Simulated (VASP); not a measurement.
# BaZrO3 (Pm-3m) in VASP: notebook

Aim: see how the results for BaZrO3 move with the level of theory and the settings. Levels: r2SCAN, PBEsol. Tasks: single point.

Program: VASP 6.6.1. These are calculated values, not measurements. Logs are shortened: lines on timing, memory, paths and dates and some standing lists are left out, and cuts for length are marked.

## 1. The cell of the first run

The structure is cubic, space group Pm-3m (No. 221). Conventional cell: a = 4.180 Å, b = 4.180 Å, c = 4.180 Å, α = 90.00°, β = 90.00°, γ = 90.00°. Ba (site symmetry m-3m) has 12 O at 2.96 Å and 8 Zr at 3.62 Å within 3.9 Å. Zr (site symmetry m-3m) has 6 O at 2.09 Å within 2.8 Å. Within 2.8 Å of O (site symmetry 4/mmm) lie 2 Zr at 2.09 Å.

## 2. Single point, r2SCAN

POSCAR

```
BaZrO3
1.0
    8.3599960000      0.0000000000      0.0000000000
    0.0000000000      8.3599960000      0.0000000000
    0.0000000000      0.0000000000      8.3599960000
Ba Zr O
8 8 24
Direct
    0.0000010000      0.0000010000      0.0000000000
    0.0000000000      0.9999990000      0.5000000000
    0.9999990000      0.4999990000      0.0000010000
    0.9999990000      0.5000000000      0.4999990000
    0.4999990000      0.0000000000      0.9999980000
    0.4999990000      0.9999990000      0.5000020000
    0.5000010000      0.5000000000      0.9999990000
    0.5000010000      0.5000010000      0.5000010000
    0.2500000000      0.2500000000      0.2500000000
    0.2500000000      0.2500000000      0.7500000000
    0.2500000000      0.7500000000      0.2500000000
    0.2500000000      0.7500000000      0.7500000000
    0.7500000000      0.2500000000      0.2500000000
    0.7500000000      0.2500000000      0.7500000000
    0.7500000000      0.7500000000      0.2500000000
    0.7500000000      0.7500000000      0.7500000000
    0.2500000000      0.2500000000      0.0000000000
    0.2500000000      0.2500000000      0.5000000000
    0.2500000000      0.7500000000      0.0000000000
    0.2500000000      0.7500000000      0.5000000000
    0.7500000000      0.2500000000      0.0000000000
    0.7500000000      0.2500000000      0.5000000000
    0.7500000000      0.7500000000      0.0000000000
    0.7500000000      0.7500000000      0.5000000000
    0.0000000000      0.2500000000      0.2500000000
    0.0000000000      0.2500000000      0.7500000000
    0.0000000000      0.7500000000      0.2500000000
    0.0000000000      0.7500000000      0.7500000000
    0.5000000000      0.2500000000      0.2500000000
    0.5000000000      0.2500000000      0.7500000000
    0.5000000000      0.7500000000      0.2500000000
    0.5000000000      0.7500000000      0.7500000000
    0.2500000000      0.0000000000      0.2500000000
    0.2500000000      0.0000000000      0.7500000000
    0.2500000000      0.5000000000      0.2500000000
    0.2500000000      0.5000000000      0.7500000000
    0.7500000000      0.0000000000      0.2500000000
    0.7500000000      0.0000000000      0.7500000000
    0.7500000000      0.5000000000      0.2500000000
    0.7500000000      0.5000000000      0.7500000000
```

INCAR.step1

```
  ALGO = Normal
  EDIFF = 1E-5
  ENCUT = 660
  GGA = PE
  GGA_COMPAT = F
  ISMEAR = -1
  LASPH = T
  LCHARG = F
  LREAL = Auto
  LWAVE = T
  NBANDS = 186
  NELM = 120
  PREC = Accurate
  SIGMA = 0.05
```

INCAR.step2

```
  ALGO = Normal
  EDIFF = 1E-6
  ENCUT = 660
  GGA_COMPAT = F
  ISIF = 2
  ISMEAR = -1
  ISTART = 1
  LASPH = T
  LCHARG = T
  LELF = T
  LMIXTAU = T
  LREAL = Auto
  LVHAR = T
  LWAVE = F
  METAGGA = R2SCAN
  NBANDS = 186
  NELM = 120
  PREC = Accurate
  SIGMA = 0.05
```

KPOINTS

```
k-points
0
Gamma
  1 1 1
```

Potentials or basis: VASP PAW PBE potentials, release 64 (Ba_sv, Zr_sv, O).

On the command line:

```console
cat potpaw_PBE.64/Ba_sv/POTCAR potpaw_PBE.64/Zr_sv/POTCAR potpaw_PBE.64/O/POTCAR > POTCAR
cp INCAR.step1 INCAR
mpirun -np 1 vasp_gam > vasp.out
cp INCAR.step2 INCAR
mpirun -np 1 vasp_gam > vasp.out
```

OUTCAR:

```text
EDIFF = 1E-6
   ENCUT = 660
   ISIF = 2
   ISMEAR = -1
   ISTART = 1
   LASPH = T
   LREAL = Auto
   METAGGA = R2SCAN
   NELM = 120
   PREC = Accurate

 ion  position               nearest neighbor table
   1  0.000  0.000  0.000-  17 2.96  25 2.96  26 2.96  33 2.96  34 2.96  19 2.96  21 2.96  27 2.96
                            28 2.96  37 2.96  38 2.96  23 2.96   9 3.62  10 3.62  11 3.62  12 3.62
   2  0.000  1.000  0.500-  20 2.96  24 2.96  27 2.96  28 2.96  33 2.96  34 2.96  37 2.96  38 2.96
                            25 2.96  26 2.96  22 2.96  18 2.96  11 3.62  12 3.62  15 3.62  16 3.62
   3  1.000  0.500  0.000-  21 2.96  25 2.96  39 2.96  17 2.96  23 2.96  27 2.96  35 2.96  26 2.96
                            40 2.96  36 2.96  28 2.96  19 2.96  13 3.62   9 3.62  14 3.62  15 3.62
   4  1.000  0.500  0.500-  39 2.96  24 2.96  22 2.96  27 2.96  25 2.96  35 2.96  40 2.96  28 2.96
                            18 2.96  26 2.96  20 2.96  36 2.96  13 3.62  15 3.62   9 3.62  14 3.62
   5  0.500  0.000  1.000-  34 2.96  32 2.96  30 2.96  38 2.96  17 2.96  19 2.96  21 2.96  23 2.96
                            33 2.96  29 2.96  31 2.96  37 2.96  10 3.62  12 3.62  14 3.62  16 3.62
   6  0.500  1.000  0.500-  32 2.96  34 2.96  20 2.96  30 2.96  38 2.96  18 2.96  24 2.96  31 2.96
                            33 2.96  22 2.96  37 2.96  29 2.96  12 3.62  10 3.62  16 3.62  14 3.62
   7  0.500  0.500  1.000-  40 2.96  23 2.96  21 2.96  32 2.96  30 2.96  39 2.96  36 2.96  19 2.96
                            29 2.96  17 2.96  31 2.96  35 2.96  14 3.62  16 3.62  13 3.62  10 3.62
   8  0.500  0.500  0.500-  24 2.96  32 2.96  40 2.96  22 2.96  20 2.96  30 2.96  36 2.96  39 2.96
                            31 2.96  29 2.96  18 2.96  35 2.96  16 3.62  14 3.62  15 3.62  12 3.62
   9  0.250  0.250  0.250-  17 2.09  18 2.09  25 2.09  29 2.09  33 2.09  35 2.09   1 3.62   3 3.62
[... 45 lines left out ...]
 A1 = (   8.3599960000,   0.0000000000,   0.0000000000)
 A2 = (   0.0000000000,   8.3599960000,   0.0000000000)
 A3 = (   0.0000000000,   0.0000000000,   8.3599960000)

Analysis of symmetry for initial positions (statically):
=====================================================================
 Subroutine PRICEL returns following result:

  LATTYP: Found a simple cubic cell.
 ALAT       =     4.1799812800

  Lattice vectors:

 A1 = (   4.1799812800,   0.0000000000,   0.0000000000)
 A2 = (   0.0000000000,   4.1799812800,   0.0000083600)
 A3 = (   0.0000000000,   0.0000000000,   4.1799980000)

   8 primitive cells build up your supercell.

 Routine SETGRP: Setting up the symmetry group for a
 simple cubic supercell.

 Subroutine GETGRP returns: Found 48 space group operations
 (whereof 48 operations were pure point group operations)
 out of a pool of 48 trial point group operations.

The static configuration has the point symmetry O_h .

Analysis of symmetry for dynamics (positions and initial velocities):
[... 116 lines left out ...]
   EMIN   =  10.00;   EMAX   =-10.00  energy-range for DOS
   EFERMI =   0.00;   METHOD = LEGACY
   ISMEAR =    -1;   SIGMA  =   0.05  broadening in eV -4-tet -1-fermi 0-gaus
   EFERMI_NEDOS =   21; number of points for ismear=-14 and -15
   IALGO  =     38    algorithm
   IMIX   =      4    mixing-type and parameters
     AMIX     =   0.40;   BMIX     =  1.00
     AMIX_MAG =   1.60;   BMIX_MAG =  1.00
  volume/ion in A,a.u.               =      14.61        98.57
  Fermi-wavevector in a.u.,A,eV,Ry     =   1.339426  2.531148 24.409699  1.794062
  Thomas-Fermi vector in A             =   2.467819
   LORBIT       =      0    0 simple, 1 ext, 2 COOP (PROOUT), +10 PAW based schemes
   METAGGA = R2SCAN    functional components
   LHFCALC =     F    Hartree Fock is set to
   AEXX    =    0.0000 exact exchange contribution
   IVDW    =     0    specifies the selected vdW correction
   LEPSILON=     F    determine dielectric tensor
   LRPA    =     F    only Hartree local field effects (RPA)
 non-spin polarized calculation
  energy-cutoff  :      660.00
  volume of cell :      584.28
 maximum number of plane-waves:     11288
 NGX is ok and might be reduce to    70
   NGX = 35   NGY = 35   NGZ = 35

 number of electron     320.0000097 magnetization

 Free energy of the ion-electron system (eV)
  ---------------------------------------------------
  ext. energy  EPLUGINS =         0.00000000
  ---------------------------------------------------
  free energy    TOTEN  =      -675.81023048 eV

  energy without entropy =     -675.81023048  energy(sigma->0) =     -675.81023048

 E-fermi :   4.9757     XC(G=0): -11.4279

 val. band max:        3.6403924193   @ k =   0.0000   0.0000   0.0000
 cond. band min:       7.1664817408   @ k =   0.0000   0.0000   0.0000
 fundamental gap:      3.5260893215
 Fermi energy:         4.9756664404

 k-point     1 :       0.0000    0.0000    0.0000
  band No.  band energies     occupation
      1     -45.1365      2.00000
      2     -45.1326      2.00000
      3     -45.1326      2.00000
      4     -45.1326      2.00000
      5     -45.1288      2.00000
      6     -45.1288      2.00000
[... 164 lines left out ...]
    171       9.7141      0.00000
    172       9.7141      0.00000
 [bands above 172 left out]

------------------------ aborting loop because EDIFF is reached ----------------------------------------

  FORCE on cell =-STRESS in cart. coord.  units (eV):
  Direction    XX          YY          ZZ          XY          YZ          ZX
  --------------------------------------------------------------------------------------
  -------------------------------------------------------------------------------------
  Total       21.1757557     21.1757557     21.1757557     -0.0000000     -0.0000000      0.0000000
  in kB       58.0672544     58.0672544     58.0672544     -0.0000000     -0.0000000      0.0000000
  external PRESSURE =      58.0672544 kB  Pullay stress =       0.0000000 kB

 VOLUME and BASIS-vectors are now :
 -----------------------------------------------------------------------------
  energy-cutoff  :      660.00
  volume of cell :      584.28
      direct lattice vectors                 reciprocal lattice vectors
     8.359996000  0.000000000  0.000000000     0.119617282  0.000000000  0.000000000
     0.000000000  8.359996000  0.000000000     0.000000000  0.119617282  0.000000000
     0.000000000  0.000000000  8.359996000     0.000000000  0.000000000  0.119617282

 POSITION                                       TOTAL-FORCE (eV/Angst)
 -----------------------------------------------------------------------------------
      0.00001      0.00001      0.00000        -0.000000     -0.000000     -0.000000
      0.00000      8.35999      4.18000        -0.000000      0.000000     -0.000000
      8.35999      4.17999      0.00001        -0.000000     -0.000000      0.000000
      8.35999      4.18000      4.17999        -0.000000      0.000000     -0.000000
      4.17999      0.00000      8.35998         0.000000      0.000000     -0.000000
      4.17999      8.35999      4.18001         0.000000      0.000000     -0.000000
[... 32 lines left out ...]
      6.27000      4.18000      2.09000         0.000000      0.000000     -0.000000
      6.27000      4.18000      6.27000        -0.000000     -0.000000     -0.000000
 -----------------------------------------------------------------------------------
    total drift:                                0.002697      0.002697     -0.000000

  FREE ENERGIE OF THE ION-ELECTRON SYSTEM (eV)
  ---------------------------------------------------
  free  energy   TOTEN  =      -675.8102304756 eV

  energy  without entropy=     -675.8102304755  energy(sigma->0) =     -675.81023048
```

OSZICAR.step1:

```text
N       E                     dE             d eps       ncg     rms          rms(c)
DAV:   1     0.504461761088E+04    0.50446E+04   -0.21982E+05   372   0.217E+03
DAV:   2     0.214596709349E+03   -0.48300E+04   -0.46626E+04   550   0.532E+02
DAV:   3    -0.362089404483E+03   -0.57669E+03   -0.57260E+03   456   0.186E+02
DAV:   4    -0.390100249833E+03   -0.28011E+02   -0.27956E+02   504   0.387E+01
DAV:   5    -0.391814165731E+03   -0.17139E+01   -0.17135E+01   568   0.748E+00    0.825E+01
DAV:   6    -0.328145152416E+03    0.63669E+02   -0.38529E+02   446   0.458E+01    0.388E+01
DAV:   7    -0.328306579291E+03   -0.16143E+00   -0.27602E+01   456   0.116E+01    0.188E+01
DAV:   8    -0.328199463277E+03    0.10712E+00   -0.21094E+00   432   0.408E+00    0.273E+00
DAV:   9    -0.328201778231E+03   -0.23150E-02   -0.46433E-01   432   0.150E+00    0.122E+00
DAV:  10    -0.328214916097E+03   -0.13138E-01   -0.13084E-01   448   0.111E+00    0.635E-01
DAV:  11    -0.328212160670E+03    0.27554E-02   -0.13685E-02   432   0.339E-01    0.107E-01
DAV:  12    -0.328212550491E+03   -0.38982E-03   -0.13392E-03   480   0.918E-02    0.109E-01
DAV:  13    -0.328212588956E+03   -0.38465E-04   -0.19989E-04   456   0.406E-02    0.133E-02
DAV:  14    -0.328212591707E+03   -0.27513E-05   -0.16768E-05   272   0.118E-02
   1 F= -.32821259E+03 E0= -.32821259E+03  d E =-.379906E-11
```

It took 18 min on 1 thread of Oxide Virtual Turin-like, shared host; peak memory 0.83 GiB.

Results:

| Item | Value |
| --- | --- |
| Free energy | -675.8102 eV |
| Pressure | 5.8 GPa |
| Band gap on the k mesh | 3.53 eV |

Caveat: the k points lie up to 0.75 Å⁻¹ apart; the PAW data sets were made with another functional, which shifts forces and pressure a little; spin-orbit coupling is left out, which moves the levels of the heavy elements; an odd mesh through Γ misses points on the zone boundary, where band edges can lie.

## 3. Single point, PBEsol

INCAR

```
SYSTEM = BaZrO3
  ALGO = Normal
  EDIFF = 1E-6
  ENCUT = 600
  GGA = PS
  GGA_COMPAT = .False.
  ISIF = 2
  ISMEAR = -1
  ISYM = 0
  LASPH = .True.
  LCHARG = .False.
  LREAL = Auto
  LWAVE = .False.
  NBANDS = 186
  NELM = 120
  PREC = Accurate
  SIGMA = 0.05
```

KPOINTS

```
Automatic mesh
0
Gamma
  1 1 1
  0.25 0.25 0.25
```

Changes to POSCAR since step 2:

```diff
@@ -2,5 +2,5 @@
 1.0
-    8.3599960000      0.0000000000      0.0000000000
-    0.0000000000      8.3599960000      0.0000000000
-    0.0000000000      0.0000000000      8.3599960000
+    8.3599958360      0.0000000000      0.0000000000
+    0.0000000000      8.3599958360      0.0000000000
+    0.0000000000      0.0000000000      8.3599958360
 Ba Zr O
```

Potentials or basis: VASP PAW PBE potentials, release 64 (Ba_sv, Zr_sv, O).

On the command line:

```console
cat potpaw_PBE.64/Ba_sv/POTCAR potpaw_PBE.64/Zr_sv/POTCAR potpaw_PBE.64/O/POTCAR > POTCAR
mpirun -np 1 vasp_std > vasp.out
```

It took 27 min on 1 thread of Oxide Virtual Turin-like, shared host; peak memory 0.86 GiB.

The run converged. Its results:

| Quantity | Value |
| --- | --- |
| Free energy | -349.1033 eV |
| Pressure | 1.1 GPa |
| Band gap on the k mesh | 3.96 eV |

Levels at points of the mesh, in eV from the valence-band top:
```
           k point  band 158  band 159  band 160  band 161  band 162  band 163
(0.25, 0.25, 0.25)     -0.07     -0.07      0.00      3.96      3.96      4.00
```

Caveat: the PAW data sets were made with another functional, which shifts forces and pressure a little; spin-orbit coupling is left out, which moves the levels of the heavy elements; a shifted mesh leaves out Γ, where band edges can lie.
